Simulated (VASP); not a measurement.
# SnSO in VASP: single point with PBE0

Aim: the single point of SnSO with PBE0.

Everything below comes from runs of VASP 6.6.1. Logs are shortened: lines on timing, memory, paths and dates and some standing lists are left out, and cuts for length are marked.

**1. The cell of the first run**

The cell holds a slab with vacuum, 3 atoms: a = 3.427 Å, b = 3.427 Å, c = 29.111 Å, α = 90.00°, β = 90.00°, γ = 120.00°.

**2. Single point, PBE0**

Input file POSCAR:

```
SnSO
1.0
    3.4272658752      0.0000000000      0.0000000000
   -1.7136329376      2.9680993135      0.0000000000
    0.0000000000      0.0000000000     29.1107887816
Sn O S
1 1 1
Direct
    0.0000000000      0.0000000000      0.3160354285
    0.3333333333      0.6666666667      0.3476726641
    0.6666666667      0.3333333333      0.2637830929
```

Input file INCAR.step1:

```
ALGO = Normal ; DIPOL = 0.5 0.5 0.309
EDIFF = 1E-5 ; ENCUT = 520
GGA = PE ; IDIPOL = 3
ISIF = 2 ; ISMEAR = 0
LASPH = True ; LDIPOL = True
LREAL = False ; LWAVE = True
NBANDS = 20 ; NELM = 80
PREC = Accurate ; SIGMA = 0.01
```

Input file INCAR.step2:

```
AEXX = 0.25 ; ALGO = Normal
DIPOL = 0.5 0.5 0.309 ; EDIFF = 1E-6
ENCUT = 520 ; GGA = PE
IDIPOL = 3 ; ISIF = 2
ISMEAR = 0 ; ISTART = 1
LASPH = True ; LCHARG = True
LDIPOL = True ; LELF = True
LHFCALC = True ; LREAL = False
LVACPOTAV = True ; LVHAR = True
LWAVE = False ; NBANDS = 20
NELM = 80 ; PREC = Accurate
PRECFOCK = Normal ; SIGMA = 0.01
```

Input file KPOINTS:

```
k-points
0
Gamma
  6 6 1
```

Potentials or basis: VASP PAW PBE potentials, release 64 (Sn_d, O, S).

The run is started by

```sh
cat potpaw_PBE.64/Sn_d/POTCAR potpaw_PBE.64/O/POTCAR potpaw_PBE.64/S/POTCAR > POTCAR
cp INCAR.step1 INCAR
mpirun -np 1 vasp_std > vasp.out
cp INCAR.step2 INCAR
mpirun -np 1 vasp_std > vasp.out
```

OUTCAR:

```text
AEXX = 0.25
   EDIFF = 1E-6
   ENCUT = 520
   GGA = PE
   ISIF = 2
   ISMEAR = 0
   ISTART = 1
   LASPH = True
   LHFCALC = True
   LREAL = False
   NELM = 80
   PREC = Accurate
   PRECFOCK = Normal

 ion  position               nearest neighbor table
   1  0.000  0.000  0.316-   2 2.18   2 2.18   2 2.18   3 2.50   3 2.50   3 2.50
   2  0.333  0.667  0.348-   1 2.18   1 2.18   1 2.18
   3  0.667  0.333  0.264-   1 2.50   1 2.50   1 2.50

  LATTYP: Found a hexagonal cell.
 ALAT       =     3.4272658752
 C/A-ratio  =     8.4938810824

  Lattice vectors:

 A1 = (   3.4272658752,   0.0000000000,   0.0000000000)
 A2 = (  -1.7136329376,   2.9680993135,   0.0000000000)
 A3 = (   0.0000000000,   0.0000000000,  29.1107887816)

Analysis of symmetry for initial positions (statically):
=====================================================================
 Subroutine PRICEL returns:
 Original cell was already a primitive cell.

 Routine SETGRP: Setting up the symmetry group for a
 hexagonal supercell.

 Subroutine GETGRP returns: Found  6 space group operations
 (whereof  6 operations were pure point group operations)
 out of a pool of 24 trial point group operations.

The static configuration has the point symmetry C_3v.

Analysis of symmetry for dynamics (positions and initial velocities):
=====================================================================
 Subroutine PRICEL returns:
 Original cell was already a primitive cell.

 Routine SETGRP: Setting up the symmetry group for a
 hexagonal supercell.

 Subroutine GETGRP returns: Found  6 space group operations
 (whereof  6 operations were pure point group operations)
 out of a pool of 24 trial point group operations.

The dynamic configuration has the point symmetry C_3v.

 Subroutine INISYM returns: Found  6 space group operations
 (whereof  6 operations are pure point group operations),
 and found     1 'primitive' translations

----------------------------------------------------------------------------------------

                                     Primitive cell

  volume of cell :     296.1285

  direct lattice vectors                    reciprocal lattice vectors
     3.427265875  0.000000000  0.000000000     0.291777772  0.168457975  0.000000000
    -1.713632938  2.968099313  0.000000000     0.000000000  0.336915950  0.000000000
     0.000000000  0.000000000 29.110788782     0.000000000  0.000000000  0.034351525

  length of vectors
     3.427265875  3.427265875 29.110788782     0.336915950  0.336915950  0.034351525

  position of ions in fractional coordinates (direct lattice)
     0.000000000  0.000000000  0.316035429
     0.333333333  0.666666667  0.347672664
     0.666666667  0.333333333  0.263783093

  ion indices of the primitive-cell ions
   primitive index   ion index
                 1           1
                 2           2
                 3           3

----------------------------------------------------------------------------------------

 KPOINTS: k-points

Automatic generation of k-mesh.
 Grid dimensions read from file:
 generate k-points for:    6    6    1

 Generating k-lattice:

  Cartesian coordinates                     Fractional coordinates (reciprocal lattice)
     0.048629629  0.028076329  0.000000000     0.166666667  0.000000000  0.000000000
     0.000000000  0.056152658  0.000000000     0.000000000  0.166666667  0.000000000
     0.000000000  0.000000000  0.034351525     0.000000000  0.000000000  1.000000000

  Length of vectors
     0.056152658  0.056152658  0.034351525

  Shift w.r.t. Gamma in fractional coordinates (k-lattice)
     0.000000000  0.000000000  0.000000000

 Subroutine IBZKPT returns following result:
 ===========================================

 Found      7 irreducible k-points:

 Following reciprocal coordinates:
            Coordinates               Weight
  0.000000  0.000000  0.000000      1.000000
  0.166667  0.000000  0.000000      6.000000
  0.333333  0.000000  0.000000      6.000000
  0.500000  0.000000  0.000000      3.000000
  0.166667  0.166667  0.000000      6.000000
  0.333333  0.166667  0.000000     12.000000
  0.333333  0.333333  0.000000      2.000000
   k-points           NKPTS =      7   k-points in BZ     NKDIM =     36   number of bands    NBANDS=     20
   number of dos      NEDOS =    301   number of ions     NIONS =      3
   total plane-waves  NPLWV = 175616
   dimension x,y,z NGX =    28 NGY =   28 NGZ =  224
   dimension x,y,z NGXF=    56 NGYF=   56 NGZF=  448
   ions per type =               1   1   1
   NGX,Y,Z   is equivalent  to a cutoff of  13.58, 13.58, 12.79 a.u.
   NGXF,Y,Z  is equivalent  to a cutoff of  27.16, 27.16, 25.58 a.u.
 SYSTEM =  unknown system
   PREC   = accura    normal or accurate (medium, high low for compatibility)
   ISTART =      1    job   : 0-new  1-cont  2-samecut
   ICHARG =      0    charge: 1-file 2-atom 10-const
   ISPIN  =      1    spin polarized calculation?
   LNONCOLLINEAR =      F non collinear calculations
   LSORBIT =      F    spin-orbit coupling
   LASPH  =      T    aspherical Exc in radial PAW
   ENCUT  =  520.0 eV  38.22 Ry    6.18 a.u.   6.37  6.37 54.13*2*pi/ulx,y,z
   NELM   =     80;   NELMIN=  2; NELMDL=  0     # of ELM steps
   EDIFF  = 0.1E-05   stopping-criterion for ELM
   LREAL  =      F    real-space projection
   EDIFFG = 0.1E-04   stopping-criterion for IOM
   NSW    =      0    number of steps for IOM
   IBRION =     -1    ionic relax: 0-MD 1-quasi-New 2-CG
   NFREE  =      0    steps in history (QN), initial steepest desc. (CG)
   ISIF   =      2    stress and relaxation
   ISYM   =      3    0-nonsym 1-usesym 2-fastsym
   POTIM  = 0.5000    time-step for ionic-motion
   TEBEG  =    0.0;   TEEND  =   0.0 temperature during run
   PSTRESS=    0.0 pullay stress
   NELECT =      26.0000    total number of electrons
   NUPDOWN=      -1.0000    fix difference up-down
   EMIN   =  10.00;   EMAX   =-10.00  energy-range for DOS
   EFERMI =   0.00;   METHOD = LEGACY
   ISMEAR =     0;   SIGMA  =   0.01  broadening in eV -4-tet -1-fermi 0-gaus
   EFERMI_NEDOS =   21; number of points for ismear=-14 and -15
   IALGO  =     38    algorithm
   IMIX   =      1    mixing-type and parameters
     AMIX     =   0.40;   BMIX     =  1.00
     AMIX_MAG =   1.60;   BMIX_MAG =  1.00
  volume/ion in A,a.u.               =      98.71       666.12
  Fermi-wavevector in a.u.,A,eV,Ry     =   0.727622  1.375006  7.203386  0.529434
  Thomas-Fermi vector in A             =   1.818892
   LORBIT       =      0    0 simple, 1 ext, 2 COOP (PROOUT), +10 PAW based schemes
   GGA     = PE    functional components
   LHFCALC =     T    Hartree Fock is set to
   PRECFOCK=normal    Normal, Fast or Accurate (Low or Medium for compatibility)
   ENCUT4O =  -1.0   cutoff for four orbital integrals eV
   NKREDX  =     1    reduce k-point grid by
   NKREDY  =     1    reduce k-point grid by
   NKREDZ  =     1    reduce k-point grid by
   AEXX    =    0.2500 exact exchange contribution
   HFSCREEN=    0.0000 screening length (either q_TF or 0.3 A-1)
   HFSCREENC=   0.0000 screening length for correlation (either q_TF or 0.3 A-1)
   ENCUTFOCK=  -1.0 apply spherical cutoff to Coloumb kernel
   IVDW    =     0    specifies the selected vdW correction
   LEPSILON=     F    determine dielectric tensor
   LRPA    =     F    only Hartree local field effects (RPA)
 non-spin polarized calculation
 Gauss-broadening in eV      SIGMA  =   0.01
  energy-cutoff  :      520.00
  volume of cell :      296.13
 maximum number of plane-waves:      8037
 NGX is ok and might be reduce to    28
  NGX = 20; NGY = 20; NGZ =180

 number of electron      26.0000004 magnetization

 dipolmoment           0.000000      0.000000      0.000343 electrons x Angstroem

 Free energy of the ion-electron system (eV)
  ---------------------------------------------------
  ext. energy  EPLUGINS =         0.00000000
  ---------------------------------------------------
  free energy    TOTEN  =       -20.65186873 eV

  energy without entropy =      -20.65186873  energy(sigma->0) =      -20.65186873

 E-fermi :  -5.1174     XC(G=0):  -1.6841

 val. band max:       -5.1694367097   @ k =   0.0000   0.0000   0.0000
 cond. band min:      -2.6834658130   @ k =   0.0000   0.0000   0.0000
 fundamental gap:      2.4859708967
 Fermi energy:        -5.1174457867

 k-point     1 :       0.0000    0.0000    0.0000
  band No.  band energies     occupation
      1     -28.5171      2.00000
      2     -28.4609      2.00000
      3     -28.4609      2.00000
      4     -28.3316      2.00000
      5     -28.3316      2.00000
      6     -25.5707      2.00000
[... 12 lines left out ...]
     19       2.5684      0.00000
     20       3.1404      0.00000

 k-point     2 :       0.1667    0.0000    0.0000
  band No.  band energies     occupation
      1     -28.6061      2.00000
      2     -28.4384      2.00000
      3     -28.4325      2.00000
      4     -28.3460      2.00000
      5     -28.3227      2.00000
      6     -25.3376      2.00000
[... 12 lines left out ...]
     19       3.0003      0.00000
     20       3.5148      0.00000

 k-point     3 :       0.3333    0.0000    0.0000
  band No.  band energies     occupation
      1     -28.7805      2.00000
      2     -28.4189      2.00000
      3     -28.4032      2.00000
      4     -28.3369      2.00000
      5     -28.2779      2.00000
      6     -24.8321      2.00000
[... 12 lines left out ...]
     19       4.3112      0.00000
     20       4.4584      0.00000

 k-point     4 :       0.5000    0.0000    0.0000
  band No.  band energies     occupation
      1     -28.8616      2.00000
      2     -28.4185      2.00000
      3     -28.4116      2.00000
      4     -28.3102      2.00000
      5     -28.2456      2.00000
      6     -24.5515      2.00000
[... 12 lines left out ...]
     19       5.5734      0.00000
     20       6.1053      0.00000

 k-point     5 :       0.1667    0.1667    0.0000
  band No.  band energies     occupation
      1     -28.7166      2.00000
      2     -28.4513      2.00000
      3     -28.3851      2.00000
      4     -28.3596      2.00000
      5     -28.2922      2.00000
      6     -24.9601      2.00000
[... 12 lines left out ...]
     19       3.8667      0.00000
     20       4.3026      0.00000

 k-point     6 :       0.3333    0.1667    0.0000
  band No.  band energies     occupation
      1     -28.8138      2.00000
      2     -28.4613      2.00000
      3     -28.3848      2.00000
      4     -28.3294      2.00000
      5     -28.2711      2.00000
      6     -24.5358      2.00000
[... 12 lines left out ...]
     19       5.1915      0.00000
     20       5.4303      0.00000

 k-point     7 :       0.3333    0.3333    0.0000
  band No.  band energies     occupation
      1     -28.7966      2.00000
      2     -28.5099      2.00000
      3     -28.3387      2.00000
      4     -28.3343      2.00000
      5     -28.3096      2.00000
      6     -24.3685      2.00000
[... 12 lines left out ...]
     19       6.6050      0.00000
     20       6.9426      0.00000

------------------------ aborting loop because EDIFF is reached ----------------------------------------

 vacuum level on the upper side and lower side of the slab       (xc-potential included)        -0.173        -0.015

  FORCE on cell =-STRESS in cart. coord.  units (eV):
  Direction    XX          YY          ZZ          XY          YZ          ZX
  --------------------------------------------------------------------------------------
  -------------------------------------------------------------------------------------
  Total       -0.4990210     -0.4990210     -0.4721169      0.0000000      0.0000000     -0.0000000
  in kB       -2.6999093     -2.6999093     -2.5543474      0.0000000      0.0000000     -0.0000000
  external PRESSURE =      -2.6513887 kB  Pullay stress =       0.0000000 kB

 VOLUME and BASIS-vectors are now :
 -----------------------------------------------------------------------------
  energy-cutoff  :      520.00
  volume of cell :      296.13
      direct lattice vectors                 reciprocal lattice vectors
     3.427265875  0.000000000  0.000000000     0.291777772  0.168457975  0.000000000
    -1.713632938  2.968099313  0.000000000     0.000000000  0.336915950  0.000000000
     0.000000000  0.000000000 29.110788782     0.000000000  0.000000000  0.034351525

 POSITION                                       TOTAL-FORCE (eV/Angst)
 -----------------------------------------------------------------------------------
      0.00000      0.00000      9.20004         0.000000     -0.000000     -0.106135
     -0.00000      1.97873     10.12103         0.000000      0.000000     -0.106846
      1.71363      0.98937      7.67893        -0.000000      0.000000      0.212981
 -----------------------------------------------------------------------------------
    total drift:                               -0.000006      0.000004     -0.001270

  FREE ENERGIE OF THE ION-ELECTRON SYSTEM (eV)
  ---------------------------------------------------
  free  energy   TOTEN  =       -20.6518687261 eV

  energy  without entropy=      -20.6518687261  energy(sigma->0) =      -20.65186873

 vacuum level on the upper side and lower side of the slab         2.096         2.094
```

It took 75 min on 1 thread of Intel Xeon 8259CL, shared host; peak memory 0.52 GiB.

Results:

- Free energy: -20.6519 eV
- Largest force: 0.213 eV/Å
- Band gap on the k mesh: 2.49 eV
- Ionisation potential of the upper face: 7.27 eV

Forces in eV/Å, atoms in the order of the input:
```
Sn   0.000  0.000 -0.106
O    0.000  0.000 -0.107
S    0.000  0.000  0.213
```

Caveat: the PAW data sets were made with another functional, which shifts forces and pressure a little; spin-orbit coupling is left out, which moves the levels of the heavy elements.
